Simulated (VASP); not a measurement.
Crystal: Ti.

```
Ti
1.0
     0.00000    2.11400    2.11400
     2.11400    0.00000    2.11400
     2.11400    2.11400    0.00000
Ti
1
Cartesian
  0.0000 0.0000 0.0000
```

This isn't the form of Ti at room conditions, which is hcp.

Base run:

```yaml
Program: VASP 6.6.1
Functional: LDA
Potentials_or_basis: VASP PAW LDA potentials, release 64 (Ti_sv)
Cutoff: 520 eV
k_mesh: 22 × 22 × 22
Occupations: gaussian, width 0.15 eV
Spin: collinear spin
Starting_moments: "[0.625] μB"
Fixed_moment: 0.625 μB
```

Its results: pressure -14.2 GPa; site moments Ti +0.42 μB.

**Question.** The run is repeated on the same cell with these changes: fixed moment from 0.625 μB to 0.125 μB; moments at the start from [0.62] to [0.12]. What comes out?

**Answer.** Pressure -15.0 GPa; site moments Ti +0.08 μB.

Caveats: the cell stands under tension; the total moment is fixed, so each spin has its own Fermi level and the state may be an excited one.

Of two timed runs behind this (LDA single point), the shorter took 70 s of wall time and the longer 72 s, on one MPI rank of Intel Xeon 6975P-C (Granite Rapids). Launch command: `mpirun -np 1 vasp_std > vasp.out`. The hosts were shared with other jobs, which can slow a run.
